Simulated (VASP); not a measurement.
# Ga2SnO (P3m1) in VASP: a series of runs

The runs below take Ga2SnO through relaxation of cell and atoms, single point, with PBE.

Everything below comes from runs of VASP 6.6.1. Logs are shortened: lines on timing, memory, paths and dates and some standing lists are left out, and cuts for length are marked.

## Step 1: The cell of the first run

It takes space group P3m1 (No. 156, trigonal). Conventional cell: a = 3.690 Å, b = 3.690 Å, c = 6.030 Å, α = 90.00°, β = 90.00°, γ = 120.00°. Ga (site symmetry 3m) has 1 O at 1.93 Å and 3 Sn at 2.36 Å within 2.6 Å. Within 2.9 Å of Ga (site symmetry 3m) lie 3 O at 2.18 Å and 1 Sn at 2.59 Å. Within 3.1 Å of Sn (site symmetry 3m) lie 4 Ga at 2.36 to 2.59 Å. O (site symmetry 3m) has 4 Ga at 1.93 to 2.18 Å within 2.6 Å.

## Step 2: Relaxation of cell and atoms, PBE

The input, INCAR:

```
SYSTEM = Ga2SnO
ALGO = Normal
EDIFF = 1E-7
EDIFFG = -0.08
ENCUT = 600
GGA = PE
GGA_COMPAT = .False.
IBRION = 2
ISIF = 3
ISMEAR = 0
LASPH = .True.
LCHARG = .False.
LREAL = .False.
LWAVE = .False.
NELM = 120
NELMIN = 4
NSW = 36
PREC = Accurate
SIGMA = 0.15
```

The input, KPOINTS:

```
k-points
0
Gamma
  4 4 3
  0 0 0
```

The input, POSCAR:

```
Ga2SnO
1.0
    3.6900000000      0.0000000000      0.0000000000
   -1.8450000000      3.1956337400      0.0000000000
    0.0000000000      0.0000000000      6.0300000000
Ga Sn O
2 1 1
Direct
    0.0000000000      0.0000000000      0.6000000000
    0.6666666700      0.3333333300      0.0000000000
    0.6666666700      0.3333333300      0.4300000000
    0.0000000000      0.0000000000      0.9200000000
```

Potentials or basis: VASP PAW PBE potentials, release 64 (Ga_d, Sn_d, O).

Run with:

```sh
cat potpaw_PBE.64/Ga_d/POTCAR potpaw_PBE.64/Sn_d/POTCAR potpaw_PBE.64/O/POTCAR > POTCAR
mpirun -np 1 vasp_std > vasp.out
```

OUTCAR:

```text
SYSTEM = Ga2SnO
   EDIFF = 1E-7
   EDIFFG = -0.08
   ENCUT = 600
   GGA = PE
   IBRION = 2
   ISIF = 3
   ISMEAR = 0
   LASPH = .True.
   LREAL = .False.
   NELM = 120
   NELMIN = 4
   NSW = 36
   PREC = Accurate

 ion  position               nearest neighbor table
   1  0.000  0.000  0.600-   4 1.93   3 2.36   3 2.36   3 2.36
   2  0.667  0.333  0.000-   4 2.18   4 2.18   4 2.18   3 2.59
   3  0.667  0.333  0.430-   1 2.36   1 2.36   1 2.36   2 2.59
   4  0.000  0.000  0.920-   1 1.93   2 2.18   2 2.18   2 2.18

  LATTYP: Found a hexagonal cell.
 ALAT       =     3.6900000000
 C/A-ratio  =     1.6341463415

  Lattice vectors:

 A1 = (   3.6900000000,   0.0000000000,   0.0000000000)
 A2 = (  -1.8450000000,   3.1956337400,   0.0000000000)
 A3 = (   0.0000000000,   0.0000000000,   6.0300000000)

Analysis of symmetry for initial positions (statically):
=====================================================================
 Subroutine PRICEL returns:
 Original cell was already a primitive cell.

 Routine SETGRP: Setting up the symmetry group for a
 hexagonal supercell.

 Subroutine GETGRP returns: Found  6 space group operations
 (whereof  6 operations were pure point group operations)
 out of a pool of 24 trial point group operations.

The static configuration has the point symmetry C_3v.

Analysis of symmetry for dynamics (positions and initial velocities):
=====================================================================
 Subroutine PRICEL returns:
 Original cell was already a primitive cell.

 Routine SETGRP: Setting up the symmetry group for a
 hexagonal supercell.

 Subroutine GETGRP returns: Found  6 space group operations
 (whereof  6 operations were pure point group operations)
 out of a pool of 24 trial point group operations.

The dynamic configuration has the point symmetry C_3v.

 Subroutine INISYM returns: Found  6 space group operations
 (whereof  6 operations are pure point group operations),
 and found     1 'primitive' translations

----------------------------------------------------------------------------------------

                                     Primitive cell

  volume of cell :      71.1051

  direct lattice vectors                    reciprocal lattice vectors
     3.690000000  0.000000000  0.000000000     0.271002710  0.156463488  0.000000000
    -1.845000000  3.195633740  0.000000000     0.000000000  0.312926975  0.000000000
     0.000000000  0.000000000  6.030000000     0.000000000  0.000000000  0.165837479

  length of vectors
     3.690000000  3.690000000  6.030000000     0.312926975  0.312926975  0.165837479

  position of ions in fractional coordinates (direct lattice)
     0.000000000  0.000000000  0.600000000
     0.666666670  0.333333330  0.000000000
     0.666666670  0.333333330  0.430000000
     0.000000000  0.000000000  0.920000000

  ion indices of the primitive-cell ions
   primitive index   ion index
                 1           1
                 2           2
                 3           3
                 4           4

----------------------------------------------------------------------------------------

 KPOINTS: k-points

Automatic generation of k-mesh.
 Grid dimensions read from file:
 generate k-points for:    4    4    3

 Generating k-lattice:

  Cartesian coordinates                     Fractional coordinates (reciprocal lattice)
     0.067750678  0.039115872  0.000000000     0.250000000  0.000000000  0.000000000
     0.000000000  0.078231744  0.000000000     0.000000000  0.250000000  0.000000000
     0.000000000  0.000000000  0.055279160     0.000000000  0.000000000  0.333333333

  Length of vectors
     0.078231744  0.078231744  0.055279160

  Shift w.r.t. Gamma in fractional coordinates (k-lattice)
     0.000000000  0.000000000  0.000000000

 Subroutine IBZKPT returns following result:
 ===========================================

 Found      9 irreducible k-points:

 Following reciprocal coordinates:
            Coordinates               Weight
  0.000000  0.000000  0.000000      1.000000
  0.250000  0.000000  0.000000      6.000000
  0.500000  0.000000  0.000000      3.000000
  0.250000  0.250000  0.000000      6.000000
  0.000000  0.000000  0.333333      2.000000
  0.250000  0.000000  0.333333      6.000000
  0.000000  0.250000  0.333333      6.000000
  0.500000  0.000000  0.333333      6.000000
  0.250000  0.250000  0.333333     12.000000
   k-points           NKPTS =      9   k-points in BZ     NKDIM =      9   number of bands    NBANDS=     27
   number of dos      NEDOS =    301   number of ions     NIONS =      4
   total plane-waves  NPLWV =  43200
   dimension x,y,z NGX =    30 NGY =   30 NGZ =   48
   dimension x,y,z NGXF=    60 NGYF=   60 NGZF=   96
   ions per type =               2   1   1
   NGX,Y,Z   is equivalent  to a cutoff of  13.52, 13.52, 13.23 a.u.
   NGXF,Y,Z  is equivalent  to a cutoff of  27.03, 27.03, 26.47 a.u.
 SYSTEM =  Ga2SnO
   PREC   = accura    normal or accurate (medium, high low for compatibility)
   ISTART =      0    job   : 0-new  1-cont  2-samecut
   ICHARG =      2    charge: 1-file 2-atom 10-const
   ISPIN  =      1    spin polarized calculation?
   LNONCOLLINEAR =      F non collinear calculations
   LSORBIT =      F    spin-orbit coupling
   LASPH  =      T    aspherical Exc in radial PAW
   ENCUT  =  600.0 eV  44.10 Ry    6.64 a.u.   7.37  7.37 12.04*2*pi/ulx,y,z
   NELM   =    120;   NELMIN=  4; NELMDL= -5     # of ELM steps
   EDIFF  = 0.1E-06   stopping-criterion for ELM
   LREAL  =      F    real-space projection
   EDIFFG = -.8E-01   stopping-criterion for IOM
   NSW    =     36    number of steps for IOM
   IBRION =      2    ionic relax: 0-MD 1-quasi-New 2-CG
   NFREE  =      1    steps in history (QN), initial steepest desc. (CG)
   ISIF   =      3    stress and relaxation
   ISYM   =      2    0-nonsym 1-usesym 2-fastsym
   POTIM  = 0.5000    time-step for ionic-motion
   TEBEG  =    0.0;   TEEND  =   0.0 temperature during run
   PSTRESS=    0.0 pullay stress
   NELECT =      46.0000    total number of electrons
   NUPDOWN=      -1.0000    fix difference up-down
   EMIN   =  10.00;   EMAX   =-10.00  energy-range for DOS
   EFERMI =   0.00;   METHOD = LEGACY
   ISMEAR =     0;   SIGMA  =   0.15  broadening in eV -4-tet -1-fermi 0-gaus
   EFERMI_NEDOS =   21; number of points for ismear=-14 and -15
   IALGO  =     38    algorithm
   IMIX   =      4    mixing-type and parameters
     AMIX     =   0.40;   BMIX     =  1.00
     AMIX_MAG =   1.60;   BMIX_MAG =  1.00
  volume/ion in A,a.u.               =      17.78       119.96
  Fermi-wavevector in a.u.,A,eV,Ry     =   1.415883  2.675630 27.275916  2.004723
  Thomas-Fermi vector in A             =   2.537275
   LORBIT       =      0    0 simple, 1 ext, 2 COOP (PROOUT), +10 PAW based schemes
   GGA     = PE    functional components
   LHFCALC =     F    Hartree Fock is set to
   AEXX    =    0.0000 exact exchange contribution
   IVDW    =     0    specifies the selected vdW correction
   LEPSILON=     F    determine dielectric tensor
   LRPA    =     F    only Hartree local field effects (RPA)
 conjugate gradient relaxation of ions
 non-spin polarized calculation
 Gauss-broadening in eV      SIGMA  =   0.15
  energy-cutoff  :      600.00
  volume of cell :       71.11
 maximum number of plane-waves:      2406
 NGX is ok and might be reduce to    30
   NGX = 15   NGY = 15   NGZ = 25

--------------------------------------- Ionic step        1  -------------------------------------------

 number of electron      46.0000014 magnetization

 Free energy of the ion-electron system (eV)
  ---------------------------------------------------
  ext. energy  EPLUGINS =         0.00000000
  ---------------------------------------------------
  free energy    TOTEN  =       -14.85494018 eV

  energy without entropy =      -14.80929856  energy(sigma->0) =      -14.83211937

------------------------ aborting loop because EDIFF is reached ----------------------------------------

  FORCE on cell =-STRESS in cart. coord.  units (eV):
  Direction    XX          YY          ZZ          XY          YZ          ZX
  --------------------------------------------------------------------------------------
  -------------------------------------------------------------------------------------
  Total        8.9551497      8.9551497      7.5281411      0.0000000      0.0000000     -0.0000000
  in kB      201.7821545    201.7821545    169.6280452      0.0000000      0.0000000     -0.0000000
  external PRESSURE =     191.0641181 kB  Pullay stress =       0.0000000 kB
[... 95 lines left out ...]
  FREE ENERGIE OF THE ION-ELECTRON SYSTEM (eV)
  ---------------------------------------------------
  free  energy   TOTEN  =       -15.9557870286 eV

  energy  without entropy=      -15.9321021832  energy(sigma->0) =      -15.94394461

 E-fermi :   4.4927     XC(G=0):  -9.5836

 val. band max:        4.4735708796   @ k =   0.2500   0.2500   0.0000
 cond. band min:       4.8783976314   @ k =   0.2500   0.2500   0.3333
 fundamental gap:      0.4048267518
 Fermi energy:         4.4926763120

 k-point     1 :       0.0000    0.0000    0.0000
  band No.  band energies     occupation
      1     -16.9102      2.00000
      2     -16.9102      2.00000
      3     -16.8243      2.00000
      4     -16.8243      2.00000
      5     -16.8177      2.00000
      6     -14.9198      2.00000
[... 259 lines left out ...]
     26       7.4144      0.00000
     27       7.4938      0.00000

[... ionic steps 4 to 19 ...]

--------------------------------------- Ionic step       20  -------------------------------------------

 number of electron      45.9999982 magnetization

------------------------ aborting loop because EDIFF is reached ----------------------------------------

  FORCE on cell =-STRESS in cart. coord.  units (eV):
  Direction    XX          YY          ZZ          XY          YZ          ZX
  --------------------------------------------------------------------------------------
  -------------------------------------------------------------------------------------
  Total       -0.0795283     -0.0795283      0.2236985      0.0000000     -0.0000000      0.0000000
  in kB       -1.5538455     -1.5538455      4.3706846      0.0000000     -0.0000000      0.0000000
  external PRESSURE =       0.4209979 kB  Pullay stress =       0.0000000 kB
[... 23 lines left out ...]
  energy  without entropy=      -16.3531188086  energy(sigma->0) =      -16.36401808

--------------------------------------- Ionic step       21  -------------------------------------------

 number of electron      46.0000000 magnetization

 E-fermi :   5.4343     XC(G=0): -10.0341

 val. band max:        5.2942377579   @ k =   0.5000   0.0000   0.0000
 cond. band min:       5.5004621015   @ k =   0.2500   0.2500   0.0000
 fundamental gap:      0.2062243437
 Fermi energy:         5.4342745536

 k-point     1 :       0.0000    0.0000    0.0000
  band No.  band energies     occupation
      1     -15.9944      2.00000
      2     -15.9944      2.00000
      3     -15.9669      2.00000
      4     -15.9298      2.00000
      5     -15.9298      2.00000
      6     -14.4030      2.00000
[... 294 lines left out ...]
  energy  without entropy=      -16.3540698106  energy(sigma->0) =      -16.36543780

--------------------------------------- Ionic step       22  -------------------------------------------

 number of electron      46.0000001 magnetization

 Free energy of the ion-electron system (eV)
  ---------------------------------------------------
  ext. energy  EPLUGINS =         0.00000000
  ---------------------------------------------------
  free energy    TOTEN  =       -16.37832493 eV

  energy without entropy =      -16.35496195  energy(sigma->0) =      -16.36664344

 E-fermi :   5.3230     XC(G=0):  -9.9984

 val. band max:        5.1921178774   @ k =   0.5000   0.0000   0.0000
 cond. band min:       5.3938497701   @ k =   0.2500   0.2500   0.0000
 fundamental gap:      0.2017318928
 Fermi energy:         5.3229697340

 k-point     1 :       0.0000    0.0000    0.0000
  band No.  band energies     occupation
      1     -16.0419      2.00000
      2     -16.0419      2.00000
      3     -16.0173      2.00000
      4     -15.9798      2.00000
      5     -15.9798      2.00000
      6     -14.4504      2.00000
[... 290 lines left out ...]
  FREE ENERGIE OF THE ION-ELECTRON SYSTEM (eV)
  ---------------------------------------------------
  free  energy   TOTEN  =       -16.3783249310 eV

  energy  without entropy=      -16.3549619508  energy(sigma->0) =      -16.36664344

 reached required accuracy - stopping structural energy minimisation
```

Run time: 8.2 min. Hardware: 1 thread of Intel Xeon (Emerald Rapids), shared host; peak memory 0.22 GiB.

Results:

```yaml
Free_energy: -16.3783 eV
Relaxed_volume: 20.57 Å³/atom
Relaxed_cell: a = 3.603 Å, b = 3.603 Å, c = 7.319 Å, α = 90.00°, β = 90.00°, γ = 120.00°
Space_group_after_relaxing_to_0.1_Å: P3m1 (No. 156)
Energy_gained_by_relaxing: 380.8 meV/atom
Ionic_steps: 22
Pressure_after_relaxing: -0.1 GPa
Largest_force_after_relaxing: 0.012 eV/Å
Band_gap_on_the_k_mesh: zero (bands 23 and 24 overlap by 2.25 eV)
```

Forces on the atoms (eV/Å):
```
Ga   0.000  0.000 -0.006
Ga   0.000  0.000  0.012
Sn   0.000  0.000  0.006
O    0.000  0.000 -0.012
```

Step by step:
```
step  energy change (eV)  largest force (eV/Å)  pressure (GPa)  volume (Å³)
   1              0.0000                2.8445           19.11        71.11
   2             -1.0188                0.9009           -3.58        95.22
   3             -1.1008                0.9963           -0.59        88.49
   4             -1.1985                0.5929           -0.43        88.50
   5             -1.2836                0.5816            0.48        88.45
   6             -0.9836                4.3706            4.13        88.10
   7             -1.2851                0.8837            0.93        88.43
   8             -1.3504                0.5734           -0.11        89.14
   9             -1.3789                0.4351           -1.03        89.80
  10             -1.3800                0.4579           -1.21        89.94
  11             -1.4023                0.4650           -0.98        88.77
  12             -1.4462                0.5095            0.00        85.29
  13             -1.4084                0.9310            3.62        78.53
  14             -1.4539                0.6217            0.82        83.29
  15             -1.4750                0.4484            0.66        82.92
  16             -1.5059                0.2478            0.30        81.81
  17             -1.5063                0.2225            0.26        81.66
  18             -1.5122                0.1784            0.08        81.90
  19             -1.5163                0.1810           -0.22        82.28
  20             -1.5200                0.1106            0.04        82.00
  21             -1.5219                0.0540            0.37        81.66
  22             -1.5234                0.0123           -0.11        82.27
```

Final structure:
```cif
data_structure
_symmetry_space_group_name_H-M 'P 1'
_symmetry_Int_Tables_number 1
_cell_length_a 3.6027
_cell_length_b 3.6027
_cell_length_c 7.3191
_cell_angle_alpha 90.000
_cell_angle_beta 90.000
_cell_angle_gamma 120.000
_cell_volume 82.27
loop_
_atom_site_label
_atom_site_type_symbol
_atom_site_fract_x
_atom_site_fract_y
_atom_site_fract_z
_atom_site_occupancy
Ga1 Ga 0.00000 0.00000 0.63956 1
Ga2 Ga 0.66667 0.33333 0.00354 1
Sn1 Sn 0.66667 0.33333 0.39450 1
O1 O 0.00000 0.00000 0.91240 1
```

Caveat: the k points lie up to 0.50 Å⁻¹ apart in the final cell, too coarse for converged energies and pressures of a metal; the volume moved by over 15 % at a fixed basis, so the end points are rough; spin-orbit coupling is left out, which moves the levels of the heavy elements.

## Step 3: Single point, PBE

This run uses another cell than the first one, of 20.51 Å³/atom.

The input, INCAR:

```
SYSTEM = Ga2SnO
PREC = Accurate
ENCUT = 600
EDIFF = 1E-6
ISMEAR = 0
SIGMA = 0.15
LREAL = .FALSE.
LASPH = .TRUE.
NELM = 120
ALGO = Normal
ISIF = 2
LWAVE = .FALSE.
LCHARG = .FALSE.
GGA = PE
NBANDS = 31
GGA_COMPAT = .FALSE.
```

The input, KPOINTS:

```
regular mesh
0
G
  4 4 3
  0 0 0
```

The input, POSCAR:

```
Ga2SnO
1.0
    3.5933385040      0.0000000000      0.0000000000
   -1.7966692520      3.1119224289      0.0000000000
    0.0000000000      0.0000000000      7.3361601897
Ga Sn O
2 1 1
Direct
    0.0000000000      0.0000000000      0.6403530367
    0.6666666667      0.3333333333      0.0038169234
    0.6666666667      0.3333333333      0.3944305102
    0.0000000000      0.0000000000      0.9113995297
```

Potentials or basis: VASP PAW PBE potentials, release 64 (Ga_d, Sn_d, O).

Run with:

```sh
cat potpaw_PBE.64/Ga_d/POTCAR potpaw_PBE.64/Sn_d/POTCAR potpaw_PBE.64/O/POTCAR > POTCAR
mpirun -np 1 vasp_std > vasp.out
```

Run time: 26 s. Hardware: 1 thread of Intel Xeon 8481C, shared host; peak memory 0.23 GiB.

It converged, with:

```yaml
Free_energy: -16.3899 eV
Pressure: 0.2 GPa
Largest_force: 0.119 eV/Å
Band_gap_on_the_k_mesh: zero (bands 23 and 24 overlap by 2.23 eV)
```

Forces in eV/Å, atoms in the order of the input:
```
Ga   0.000  0.000 -0.119
Ga   0.000  0.000  0.042
Sn   0.000  0.000  0.029
O    0.000  0.000  0.048
```

Stress tensor (GPa, compression positive):
```
0.10 0.00 0.00
0.00 0.10 0.00
0.00 0.00 0.25
```

Levels at points of the mesh, in eV from the Fermi level:
| k point | band 21 | band 22 | band 23 | band 24 | band 25 | band 26 |
| --- | --- | --- | --- | --- | --- | --- |
| (0.00, 0.00, 0.00) | -3.93 | -3.36 | 2.31 | 4.04 | 4.13 | 4.13 |
| (0.50, 0.00, 0.00) | -4.72 | -2.93 | -0.12 | 0.44 | 1.45 | 2.29 |

Caveat: the k points lie up to 0.50 Å⁻¹ apart, too coarse for converged energies and pressures of a metal; spin-orbit coupling is left out, which moves the levels of the heavy elements.

The gap in the log of VASP goes by the Fermi energy; the results here count the filled bands.